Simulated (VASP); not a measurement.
# Hg3Pt (I4/mmm) in VASP: further runs

The runs below take Hg3Pt through single point, with PBE.

Program: VASP 6.6.1. These are calculated values, not measurements. Logs are shortened: lines on timing, memory, paths and dates and some standing lists are left out, and cuts for length are marked.

## Step 1: The cell of the first run

Symmetry: I4/mmm, No. 139, tetragonal system. Conventional cell: a = 4.063 Å, b = 4.063 Å, c = 8.815 Å, α = 90.00°, β = 90.00°, γ = 90.00°. Hg (site symmetry -4m2) has 8 Hg at 2.87 to 3.00 Å and 4 Pt at 3.00 Å within 3.8 Å. Hg (site symmetry 4/mmm) has 4 Pt at 2.87 Å and 8 Hg at 3.00 Å within 3.8 Å. Within 3.8 Å of Pt (site symmetry 4/mmm) lie 12 Hg at 2.87 to 3.00 Å.

## Step 2: Single point, PBE (strained)

Contents of INCAR:

```
PREC = Accurate ; ENCUT = 520
EDIFF = 1E-6 ; ISMEAR = 0
SIGMA = 0.1 ; LREAL = False
LASPH = True ; NELM = 100
ALGO = Normal ; ISIF = 2
LWAVE = False ; LCHARG = True
GGA = PE ; LELF = True
LVHAR = True ; NBANDS = 31
```

Contents of KPOINTS:

```
Automatic mesh
0
Gamma
  14 14 14
```

Contents of POSCAR:

```
Hg3Pt
1.0
   -2.0316547604      2.0316547604      4.4076225714
    2.0316547604     -2.0316547604      4.4076225714
    2.0316547604      2.0316547604     -4.4076225714
Hg Pt
3 1
Direct
    0.7500000000      0.2500000000      0.5000000000
    0.2500000000      0.7500000000      0.5000000000
    0.5000000000      0.5000000000      0.0000000000
    0.0000000000      0.0000000000      0.0000000000
```

Potentials or basis: VASP PAW PBE potentials, release 64 (Hg, Pt).

Command:

```
cat potpaw_PBE.64/Hg/POTCAR potpaw_PBE.64/Pt/POTCAR > POTCAR
mpirun -np 1 vasp_std > vasp.out
```

OUTCAR:

```text
PREC = Accurate
   ENCUT = 520
   EDIFF = 1E-6
   ISMEAR = 0
   LREAL = False
   LASPH = True
   NELM = 100
   ISIF = 2
   GGA = PE

 ion  position               nearest neighbor table
   1  0.750  0.250  0.500-   2 2.87   2 2.87   2 2.87   2 2.87   3 3.00   3 3.00   4 3.00   4 3.00
                             4 3.00   3 3.00   4 3.00   3 3.00
   2  0.250  0.750  0.500-   1 2.87   1 2.87   1 2.87   1 2.87   4 3.00   4 3.00   3 3.00   3 3.00
                             4 3.00   3 3.00   4 3.00   3 3.00
   3  0.500  0.500  0.000-   4 2.87   4 2.87   4 2.87   4 2.87   2 3.00   2 3.00   1 3.00   1 3.00
                             2 3.00   1 3.00   2 3.00   1 3.00
   4  0.000  0.000  0.000-   3 2.87   3 2.87   3 2.87   3 2.87   1 3.00   1 3.00   2 3.00   2 3.00
                             2 3.00   1 3.00   2 3.00   1 3.00

  LATTYP: Found a body centered tetragonal cell.
 ALAT       =     4.0633095208
 C/A-ratio  =     2.1694741928

  Lattice vectors:

 A1 = (  -2.0316547604,   2.0316547604,   4.4076225714)
 A2 = (   2.0316547604,  -2.0316547604,   4.4076225714)
 A3 = (   2.0316547604,   2.0316547604,  -4.4076225714)

Analysis of symmetry for initial positions (statically):
=====================================================================
 Subroutine PRICEL returns:
 Original cell was already a primitive cell.

 Routine SETGRP: Setting up the symmetry group for a
 body centered tetragonal supercell.

 Subroutine GETGRP returns: Found 16 space group operations
 (whereof 16 operations were pure point group operations)
 out of a pool of 16 trial point group operations.

The static configuration has the point symmetry D_4h.

Analysis of symmetry for dynamics (positions and initial velocities):
=====================================================================
 Subroutine PRICEL returns:
 Original cell was already a primitive cell.

 Routine SETGRP: Setting up the symmetry group for a
 body centered tetragonal supercell.

 Subroutine GETGRP returns: Found 16 space group operations
 (whereof 16 operations were pure point group operations)
 out of a pool of 16 trial point group operations.

The dynamic configuration has the point symmetry D_4h.

 Subroutine INISYM returns: Found 16 space group operations
 (whereof 16 operations are pure point group operations),
 and found     1 'primitive' translations

----------------------------------------------------------------------------------------

                                     Primitive cell

[... 94 lines left out ...]
   EDIFF  = 0.1E-05   stopping-criterion for ELM
   LREAL  =      F    real-space projection
   EDIFFG = 0.1E-04   stopping-criterion for IOM
   NSW    =      0    number of steps for IOM
   IBRION =     -1    ionic relax: 0-MD 1-quasi-New 2-CG
   NFREE  =      0    steps in history (QN), initial steepest desc. (CG)
   ISIF   =      2    stress and relaxation
   ISYM   =      2    0-nonsym 1-usesym 2-fastsym
   POTIM  = 0.5000    time-step for ionic-motion
   TEBEG  =    0.0;   TEEND  =   0.0 temperature during run
   PSTRESS=    0.0 pullay stress
   NELECT =      46.0000    total number of electrons
   NUPDOWN=      -1.0000    fix difference up-down
   EMIN   =  10.00;   EMAX   =-10.00  energy-range for DOS
   EFERMI =   0.00;   METHOD = LEGACY
   ISMEAR =     0;   SIGMA  =   0.10  broadening in eV -4-tet -1-fermi 0-gaus
   EFERMI_NEDOS =   21; number of points for ismear=-14 and -15
   IALGO  =     38    algorithm
   IMIX   =      4    mixing-type and parameters
     AMIX     =   0.40;   BMIX     =  1.00
     AMIX_MAG =   1.60;   BMIX_MAG =  1.00
  volume/ion in A,a.u.               =      18.19       122.77
  Fermi-wavevector in a.u.,A,eV,Ry     =   1.404988  2.655043 26.857793  1.973992
  Thomas-Fermi vector in A             =   2.527495
   LORBIT       =      0    0 simple, 1 ext, 2 COOP (PROOUT), +10 PAW based schemes
   GGA     = PE    functional components
   LHFCALC =     F    Hartree Fock is set to
   AEXX    =    0.0000 exact exchange contribution
   IVDW    =     0    specifies the selected vdW correction
   LEPSILON=     F    determine dielectric tensor
   LRPA    =     F    only Hartree local field effects (RPA)
 non-spin polarized calculation
 Gauss-broadening in eV      SIGMA  =   0.10
  energy-cutoff  :      520.00
  volume of cell :       72.77
 maximum number of plane-waves:      1980
   NGX = 19   NGY = 19   NGZ = 19

 number of electron      46.0000004 magnetization

 Free energy of the ion-electron system (eV)
  ---------------------------------------------------
  ext. energy  EPLUGINS =         0.00000000
  ---------------------------------------------------
  free energy    TOTEN  =        -5.55829582 eV

  energy without entropy =       -5.55360002  energy(sigma->0) =       -5.55594792

 E-fermi :   6.0156     XC(G=0): -12.3608

 val. band max:        6.0147721120   @ k =   0.2857   0.1429   0.1429
 cond. band min:       6.0232003629   @ k =   0.2857   0.2143   0.0714
 fundamental gap:      0.0084282509
 Fermi energy:         6.0155525192

 k-point     1 :       0.0000    0.0000    0.0000
  band No.  band energies     occupation
      1      -4.9085      2.00000
      2      -3.2741      2.00000
      3      -3.1887      2.00000
      4      -2.9508      2.00000
      5      -2.1400      2.00000
      6      -2.1400      2.00000
[... 805 lines left out ...]
     30      15.8419      0.00000
     31      16.4627      0.00000

 [... further k-points ...]

------------------------ aborting loop because EDIFF is reached ----------------------------------------

  FORCE on cell =-STRESS in cart. coord.  units (eV):
  Direction    XX          YY          ZZ          XY          YZ          ZX
  --------------------------------------------------------------------------------------
  -------------------------------------------------------------------------------------
  Total        6.5702191      6.5702191      6.2209167      0.0000000     -0.0000000      0.0000000
  in kB      144.6525929    144.6525929    136.9622106      0.0000000     -0.0000000      0.0000000
  external PRESSURE =     142.0891322 kB  Pullay stress =       0.0000000 kB

 VOLUME and BASIS-vectors are now :
 -----------------------------------------------------------------------------
  energy-cutoff  :      520.00
  volume of cell :       72.77
      direct lattice vectors                 reciprocal lattice vectors
    -2.031654760  2.031654760  4.407622571     0.000000000  0.246104806  0.113439840
     2.031654760 -2.031654760  4.407622571     0.246104806  0.000000000  0.113439840
     2.031654760  2.031654760 -4.407622571     0.246104806  0.246104806  0.000000000

 POSITION                                       TOTAL-FORCE (eV/Angst)
 -----------------------------------------------------------------------------------
      0.00000      2.03165      2.20381         0.000000     -0.000000      0.000000
      2.03165      0.00000      2.20381        -0.000000      0.000000     -0.000000
      0.00000      0.00000      4.40762        -0.000000     -0.000000     -0.000000
      0.00000      0.00000      0.00000        -0.000000     -0.000000     -0.000000
 -----------------------------------------------------------------------------------
    total drift:                               -0.000000     -0.000000      0.000000

  FREE ENERGIE OF THE ION-ELECTRON SYSTEM (eV)
  ---------------------------------------------------
  free  energy   TOTEN  =        -5.5582958204 eV

  energy  without entropy=       -5.5536000232  energy(sigma->0) =       -5.55594792
```

OSZICAR:

```text
N       E                     dE             d eps       ncg     rms          rms(c)
DAV:   1     0.393259149726E+03    0.39326E+03   -0.23737E+04 15176   0.148E+03
DAV:   2     0.552721003623E+01   -0.38773E+03   -0.36716E+03 15947   0.392E+02
DAV:   3    -0.606473647500E+01   -0.11592E+02   -0.11475E+02 17418   0.755E+01
DAV:   4    -0.612164894996E+01   -0.56912E-01   -0.56869E-01 16402   0.476E+00
DAV:   5    -0.612206890740E+01   -0.41996E-03   -0.41995E-03 17704   0.456E-01    0.161E+01
DAV:   6    -0.565240946635E+01    0.46966E+00   -0.14118E+00 17602   0.127E+01    0.121E+01
DAV:   7    -0.559922432866E+01    0.53185E-01   -0.65684E-01 15821   0.489E+00    0.483E+00
DAV:   8    -0.556020595967E+01    0.39018E-01   -0.16220E-01 16555   0.332E+00    0.104E+00
DAV:   9    -0.555831566478E+01    0.18903E-02   -0.16946E-02 16500   0.134E+00    0.194E-01
DAV:  10    -0.555826945144E+01    0.46213E-04   -0.49446E-04 17212   0.146E-01    0.881E-02
DAV:  11    -0.555829410379E+01   -0.24652E-04   -0.78619E-05 16612   0.742E-02    0.124E-02
DAV:  12    -0.555829566802E+01   -0.15642E-05   -0.36278E-06 16235   0.174E-02    0.416E-03
DAV:  13    -0.555829582036E+01   -0.15234E-06   -0.46205E-07  9391   0.592E-03
   1 F= -.55582958E+01 E0= -.55559479E+01  d E =-.469580E-02
```

Wall time 4.6 min (1 thread of Intel Xeon 6975P-C (Granite Rapids), shared host); peak memory 0.59 GiB.

Results:

```yaml
Free_energy: -5.5583 eV
Pressure: 14.2 GPa
Band_gap_on_the_k_mesh: zero (bands 23 and 24 overlap by 3.06 eV)
```

Caveat: the cell differs from its parent crystal (strained); the cell stands under pressure; spin-orbit coupling is left out, which moves the levels of the heavy elements.

## Step 3: Single point, PBE (strained)

Contents of INCAR:

```
SYSTEM = Hg3Pt
PREC     = Accurate       ! precision mode
ENCUT    = 520            ! plane-wave cutoff, eV
EDIFF    = 1E-7           ! SCF threshold, eV
ISMEAR   = 0              ! smearing method
SIGMA    = 0.1            ! smearing width, eV
LREAL    = .FALSE.        ! projectors in reciprocal space
LASPH    = .TRUE.         ! aspherical terms in the spheres
NELM     = 100            ! most SCF steps
ALGO     = Normal         ! electronic algorithm
ISIF     = 2              ! what is computed and relaxed
LWAVE    = .FALSE.        ! write WAVECAR
LCHARG   = .TRUE.         ! write CHGCAR
GGA      = PE             ! functional
LELF     = .TRUE.         ! ELF
LVHAR    = .TRUE.       
NBANDS   = 31             ! bands
```

Contents of KPOINTS:

```
Automatic mesh
0
G
  14 14 14
  0 0 0
```

Contents of POSCAR:

```
Hg3Pt
1.0
   -2.0105908867      2.0105908867      4.5001805608
    2.0105908867     -2.0105908867      4.5001805608
    2.0105908867      2.0105908867     -4.5001805608
Hg Pt
3 1
Direct
    0.7500000000      0.2500000000      0.5000000000
    0.2500000000      0.7500000000      0.5000000000
    0.5000000000      0.5000000000      0.0000000000
    0.0000000000      0.0000000000      0.0000000000
```

Potentials or basis: VASP PAW PBE potentials, release 64 (Hg, Pt).

Command:

```
cat potpaw_PBE.64/Hg/POTCAR potpaw_PBE.64/Pt/POTCAR > POTCAR
mpirun -np 1 vasp_std > vasp.out
```

Wall time 5.6 min (1 thread of Intel Xeon 6975P-C (Granite Rapids), shared host); peak memory 0.6 GiB.

Results (log left out):

```yaml
Free_energy: -5.5384 eV
Pressure: 14.5 GPa
Band_gap_on_the_k_mesh: zero (bands 23 and 24 overlap by 3.28 eV)
```

Stress tensor (GPa, compression positive):
```
15.67  0.00  0.00
 0.00 15.67  0.00
 0.00  0.00 12.24
```

Levels at points of the mesh, in eV from the Fermi level:
| k point | band 21 | band 22 | band 23 | band 24 | band 25 | band 26 |
| --- | --- | --- | --- | --- | --- | --- |
| (0.00, 0.00, 0.00) | -1.56 | -1.50 | 1.65 | 2.33 | 3.93 | 3.93 |
| (0.50, 0.00, 0.00) | -2.38 | -2.09 | -1.55 | 0.37 | 5.03 | 5.45 |
| (0.50, 0.50, 0.00) | -2.59 | -2.12 | -1.98 | -0.57 | 0.55 | 1.36 |
| (0.50, 0.50, 0.50) | -2.16 | -1.53 | 0.11 | 0.11 | 3.36 | 4.53 |

Caveat: the cell differs from its parent crystal (strained); the cell stands under pressure; spin-orbit coupling is left out, which moves the levels of the heavy elements.

The gap in the log of VASP goes by the Fermi energy; the results here count the filled bands.